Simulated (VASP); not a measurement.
# K3SeO (P1) in VASP: single point with PBEsol

Aim: the single point of K3SeO with PBEsol.

Everything below comes from runs of VASP 6.6.1. Logs are shortened: lines on timing, memory, paths and dates and some standing lists are left out, and cuts for length are marked.

## 1. The cell of the first run

The typed cell holds 5 atoms: a = 5.017 Å, b = 4.973 Å, c = 4.997 Å, α = 89.69°, β = 90.02°, γ = 90.70°.

## 2. Single point, PBEsol

Contents of INCAR:

```
PREC = Accurate
ENCUT = 600
EDIFF = 1E-6
ISMEAR = 0
SIGMA = 0.2133
LREAL = False
LASPH = True
NELM = 120
ALGO = Normal
ISIF = 2
LWAVE = False
LCHARG = False
GGA = PS
NBANDS = 28
GGA_COMPAT = False
```

Contents of KPOINTS:

```
Automatic mesh
0
Gamma
  4 4 4
  0 0.5 0.5
```

Contents of POSCAR:

```
K3SeO
1.0
    5.0168520000     -0.0306170000     -0.0007080000
   -0.0306170000      4.9725290000      0.0132740000
   -0.0007080000      0.0132740000      4.9973390000
O Se K
1 1 3
Direct
    0.9914540000      0.9710710000      0.9847880000
    0.5112640000      0.5378580000      0.4880630000
    0.4845810000      0.9895460000      0.0326290000
    0.0051940000      0.5390350000      0.9864510000
    0.9671140000      0.9911970000      0.4903180000
```

Potentials or basis: VASP PAW PBE potentials, release 64 (O, Se, K_sv).

On the command line:

```
cat potpaw_PBE.64/O/POTCAR potpaw_PBE.64/Se/POTCAR potpaw_PBE.64/K_sv/POTCAR > POTCAR
mpirun -np 1 vasp_std > vasp.out
```

OUTCAR:

```text
PREC = Accurate
   ENCUT = 600
   EDIFF = 1E-6
   ISMEAR = 0
   LREAL = False
   LASPH = True
   NELM = 120
   ISIF = 2
   GGA = PS

 ion  position               nearest neighbor table
   1  0.991  0.971  0.985-   4 2.15   5 2.48   3 2.49   5 2.53   3 2.56   4 2.82
   2  0.511  0.538  0.488-   5 3.19   3 3.19
   3  0.485  0.990  0.033-   1 2.49   1 2.56   2 3.19   4 3.28   5 3.33   5 3.46   4 3.47   5 3.63
                             4 3.67   5 3.75   4 3.76
   4  0.005  0.539  0.986-   1 2.15   1 2.82   3 3.28   5 3.35   5 3.39   3 3.47   3 3.67   5 3.70
                             5 3.70   3 3.76
   5  0.967  0.991  0.490-   1 2.48   1 2.53   2 3.19   3 3.33   4 3.35   4 3.39   3 3.46   3 3.63
                             4 3.70   4 3.70   3 3.75

  LATTYP: Found a triclinic cell.
 ALAT       =     4.9726409739
 B/A-ratio  =     1.0089096519
 C/A-ratio  =     1.0049703378
 COS(alpha) =     0.0002990035
 COS(beta)  =     0.0053264138
 COS(gamma) =     0.0122599323

  Lattice vectors:

 A1 = (  -0.0306170000,   4.9725290000,   0.0132740000)
 A2 = (  -5.0168520000,   0.0306170000,   0.0007080000)
 A3 = (  -0.0007080000,   0.0132740000,   4.9973390000)

Analysis of symmetry for initial positions (statically):
=====================================================================
 Subroutine PRICEL returns:
 Original cell was already a primitive cell.

 Routine SETGRP: Setting up the symmetry group for a
 triclinic supercell.

 Subroutine GETGRP returns: Found  1 space group operations
 (whereof  1 operations were pure point group operations)
 out of a pool of  2 trial point group operations.

The static configuration has the point symmetry C_1 .

Analysis of symmetry for dynamics (positions and initial velocities):
=====================================================================
 Subroutine PRICEL returns:
 Original cell was already a primitive cell.

 Routine SETGRP: Setting up the symmetry group for a
 triclinic supercell.

 Subroutine GETGRP returns: Found  1 space group operations
 (whereof  1 operations were pure point group operations)
 out of a pool of  2 trial point group operations.

The dynamic configuration has the point symmetry C_1 .

 Subroutine INISYM returns: Found  1 space group operations
 (whereof  1 operations are pure point group operations),
 and found     1 'primitive' translations

----------------------------------------------------------------------------------------

                                     Primitive cell

  volume of cell :     124.6603

  direct lattice vectors                    reciprocal lattice vectors
     5.016852000 -0.030617000 -0.000708000     0.199335678  0.001227289  0.000024981
    -0.030617000  4.972529000  0.013274000     0.001227289  0.201113893 -0.000534028
    -0.000708000  0.013274000  4.997339000     0.000024981 -0.000534028  0.200107919

  length of vectors
     5.016945474  4.972640974  4.997356679     0.199339457  0.201118347  0.200108633

  position of ions in fractional coordinates (direct lattice)
     0.991454000  0.971071000  0.984788000
     0.511264000  0.537858000  0.488063000
     0.484581000  0.989546000  0.032629000
     0.005194000  0.539035000  0.986451000
     0.967114000  0.991197000  0.490318000

  ion indices of the primitive-cell ions
   primitive index   ion index
                 1           1
                 2           2
                 3           3
                 4           4
                 5           5

----------------------------------------------------------------------------------------

 KPOINTS: Automatic mesh

Automatic generation of k-mesh.
 Grid dimensions read from file:
 generate k-points for:    4    4    4

 Generating k-lattice:

  Cartesian coordinates                     Fractional coordinates (reciprocal lattice)
     0.049833919  0.000306822  0.000006245     0.250000000  0.000000000  0.000000000
     0.000306822  0.050278473 -0.000133507    -0.000000000  0.250000000  0.000000000
     0.000006245 -0.000133507  0.050026980     0.000000000 -0.000000000  0.250000000

  Length of vectors
     0.049834864  0.050279587  0.050027158

  Shift w.r.t. Gamma in fractional coordinates (k-lattice)
     0.000000000  0.500000000  0.500000000

 Subroutine IBZKPT returns following result:
 ===========================================

 Found     32 irreducible k-points:

 Following reciprocal coordinates:
            Coordinates               Weight
 -0.000000  0.125000  0.125000      2.000000
  0.250000  0.125000  0.125000      2.000000
  0.500000  0.125000  0.125000      2.000000
 -0.250000  0.125000  0.125000      2.000000
 -0.000000  0.375000  0.125000      2.000000
  0.250000  0.375000  0.125000      2.000000
[... 16 lines left out ...]
  0.500000  0.375000  0.375000      2.000000
 -0.250000  0.375000  0.375000      2.000000
 [... further k-points ...]
   k-points           NKPTS =     32   k-points in BZ     NKDIM =     32   number of bands    NBANDS=     28
   number of dos      NEDOS =    301   number of ions     NIONS =      5
   total plane-waves  NPLWV =  64000
   dimension x,y,z NGX =    40 NGY =   40 NGZ =   40
   dimension x,y,z NGXF=    80 NGYF=   80 NGZF=   80
   ions per type =               1   1   3
   NGX,Y,Z   is equivalent  to a cutoff of  13.25, 13.37, 13.31 a.u.
   NGXF,Y,Z  is equivalent  to a cutoff of  26.51, 26.75, 26.61 a.u.
 SYSTEM =  unknown system
   PREC   = accura    normal or accurate (medium, high low for compatibility)
   ISTART =      0    job   : 0-new  1-cont  2-samecut
   ICHARG =      2    charge: 1-file 2-atom 10-const
   ISPIN  =      1    spin polarized calculation?
   LNONCOLLINEAR =      F non collinear calculations
   LSORBIT =      F    spin-orbit coupling
   LASPH  =      T    aspherical Exc in radial PAW
   ENCUT  =  600.0 eV  44.10 Ry    6.64 a.u.  10.02  9.93  9.98*2*pi/ulx,y,z
   NELM   =    120;   NELMIN=  2; NELMDL= -5     # of ELM steps
   EDIFF  = 0.1E-05   stopping-criterion for ELM
   LREAL  =      F    real-space projection
   EDIFFG = 0.1E-04   stopping-criterion for IOM
   NSW    =      0    number of steps for IOM
   IBRION =     -1    ionic relax: 0-MD 1-quasi-New 2-CG
   NFREE  =      0    steps in history (QN), initial steepest desc. (CG)
   ISIF   =      2    stress and relaxation
   ISYM   =      2    0-nonsym 1-usesym 2-fastsym
   POTIM  = 0.5000    time-step for ionic-motion
   TEBEG  =    0.0;   TEEND  =   0.0 temperature during run
   PSTRESS=    0.0 pullay stress
   NELECT =      39.0000    total number of electrons
   NUPDOWN=      -1.0000    fix difference up-down
   EMIN   =  10.00;   EMAX   =-10.00  energy-range for DOS
   EFERMI =   0.00;   METHOD = LEGACY
   ISMEAR =     0;   SIGMA  =   0.21  broadening in eV -4-tet -1-fermi 0-gaus
   EFERMI_NEDOS =   21; number of points for ismear=-14 and -15
   IALGO  =     38    algorithm
   IMIX   =      4    mixing-type and parameters
     AMIX     =   0.40;   BMIX     =  1.00
     AMIX_MAG =   1.60;   BMIX_MAG =  1.00
  volume/ion in A,a.u.               =      24.93       168.25
  Fermi-wavevector in a.u.,A,eV,Ry     =   1.111357  2.100161 16.804759  1.235115
  Thomas-Fermi vector in A             =   2.247919
   LORBIT       =      0    0 simple, 1 ext, 2 COOP (PROOUT), +10 PAW based schemes
   GGA     = PS    functional components
   LHFCALC =     F    Hartree Fock is set to
   AEXX    =    0.0000 exact exchange contribution
   IVDW    =     0    specifies the selected vdW correction
   LEPSILON=     F    determine dielectric tensor
   LRPA    =     F    only Hartree local field effects (RPA)
 non-spin polarized calculation
 Gauss-broadening in eV      SIGMA  =   0.21
  energy-cutoff  :      600.00
  volume of cell :      124.66
 maximum number of plane-waves:      4177
   NGX = 21   NGY = 19   NGZ = 19

 number of electron      38.9999999 magnetization

 Free energy of the ion-electron system (eV)
  ---------------------------------------------------
  ext. energy  EPLUGINS =         0.00000000
  ---------------------------------------------------
  free energy    TOTEN  =       -16.66744431 eV

  energy without entropy =      -16.49114364  energy(sigma->0) =      -16.57929398

 E-fermi :  -0.2159     XC(G=0):  -8.5989

 val. band max:       -0.2523354661   @ k =  -0.0000   0.1250   0.3750
 cond. band min:      -0.2112858977   @ k =  -0.2500  -0.1250   0.1250
 fundamental gap:      0.0410495684
 Fermi energy:        -0.2159351011

 k-point     1 :      -0.0000    0.1250    0.1250
  band No.  band energies     occupation
      1     -28.5733      2.00000
      2     -28.4216      2.00000
      3     -28.3596      2.00000
      4     -15.5302      2.00000
      5     -12.5061      2.00000
      6     -12.4737      2.00000
[... 20 lines left out ...]
     27       8.3385      0.00000
     28       8.5929      0.00000

 k-point     2 :       0.2500    0.1250    0.1250
  band No.  band energies     occupation
      1     -28.5482      2.00000
      2     -28.4432      2.00000
      3     -28.3615      2.00000
      4     -15.6425      2.00000
      5     -12.4887      2.00000
      6     -12.3929      2.00000
[... 20 lines left out ...]
     27       7.9011      0.00000
     28       8.3432      0.00000

 k-point     3 :       0.5000    0.1250    0.1250
  band No.  band energies     occupation
      1     -28.4961      2.00000
      2     -28.4910      2.00000
      3     -28.3640      2.00000
      4     -15.7463      2.00000
      5     -12.4596      2.00000
      6     -12.3517      2.00000
[... 20 lines left out ...]
     27       7.3492      0.00000
     28       7.8545      0.00000

 k-point     4 :      -0.2500    0.1250    0.1250
  band No.  band energies     occupation
      1     -28.5508      2.00000
      2     -28.4389      2.00000
      3     -28.3631      2.00000
      4     -15.6444      2.00000
      5     -12.5047      2.00000
      6     -12.3766      2.00000
[... 578 lines left out ...]
     27       7.9541      0.00000
     28       8.2412      0.00000

 k-point    23 :       0.5000    0.3750    0.3750
  band No.  band energies     occupation
      1     -28.4910      2.00000
      2     -28.4604      2.00000
      3     -28.3919      2.00000
      4     -16.0704      2.00000
      5     -12.5032      2.00000
      6     -12.4345      2.00000
[... 20 lines left out ...]
     27       8.1934      0.00000
     28       8.4161      0.00000

 k-point    24 :      -0.2500    0.3750    0.3750
  band No.  band energies     occupation
      1     -28.5121      2.00000
      2     -28.4469      2.00000
      3     -28.3867      2.00000
      4     -15.9728      2.00000
      5     -12.5027      2.00000
      6     -12.3785      2.00000
[... 20 lines left out ...]
     27       8.0502      0.00000
     28       8.1800      0.00000

 [... further k-points ...]

------------------------ aborting loop because EDIFF is reached ----------------------------------------

  FORCE on cell =-STRESS in cart. coord.  units (eV):
  Direction    XX          YY          ZZ          XY          YZ          ZX
  --------------------------------------------------------------------------------------
  -------------------------------------------------------------------------------------
  Total        2.1287809      4.7931417      2.4364808      0.2454777     -0.3274324      0.1363041
  in kB       27.3598384     61.6031368     31.3145053      3.1549650     -4.2082756      1.7518277
  external PRESSURE =      40.0924935 kB  Pullay stress =       0.0000000 kB

 VOLUME and BASIS-vectors are now :
 -----------------------------------------------------------------------------
  energy-cutoff  :      600.00
  volume of cell :      124.66
      direct lattice vectors                 reciprocal lattice vectors
     5.016852000 -0.030617000 -0.000708000     0.199335678  0.001227289  0.000024981
    -0.030617000  4.972529000  0.013274000     0.001227289  0.201113893 -0.000534028
    -0.000708000  0.013274000  4.997339000     0.000024981 -0.000534028  0.200107919

 POSITION                                       TOTAL-FORCE (eV/Angst)
 -----------------------------------------------------------------------------------
      4.94355      4.81140      4.93351        -0.185557      2.004977      0.112534
      2.54812      2.66534      2.44579        -0.212668     -0.373018      0.158258
      2.40075      4.90614      0.17585         0.197221      0.382877     -0.258347
      0.00886      2.69330      4.93678         0.036495     -2.409648     -0.045347
      4.82117      4.90565      2.46276         0.164509      0.394812      0.032902
 -----------------------------------------------------------------------------------
    total drift:                                0.000079      0.000395     -0.000188

  FREE ENERGIE OF THE ION-ELECTRON SYSTEM (eV)
  ---------------------------------------------------
  free  energy   TOTEN  =       -16.6674443129 eV

  energy  without entropy=      -16.4911436392  energy(sigma->0) =      -16.57929398
```

It took 3.3 min on 1 thread of Intel Xeon 8481C, shared host; peak memory 0.31 GiB.

Results:

```yaml
Free_energy: -16.6674 eV
Pressure: 4.0 GPa
Largest_force: 2.410 eV/Å
Band_gap_on_the_k_mesh: zero (an odd number of electrons rules out a gap without spin polarisation)
```

Forces on the atoms (eV/Å):
```
O   -0.186  2.005  0.113
Se  -0.213 -0.373  0.158
K    0.197  0.383 -0.258
K    0.036 -2.410 -0.045
K    0.165  0.395  0.033
```

Stress tensor (GPa, compression positive):
```
 2.74  0.32  0.18
 0.32  6.16 -0.42
 0.18 -0.42  3.13
```

Caveat: the cell stands under pressure; the PAW data sets were made with another functional, which shifts forces and pressure a little.

The gap in the log of VASP goes by the Fermi energy; the results here count the filled bands.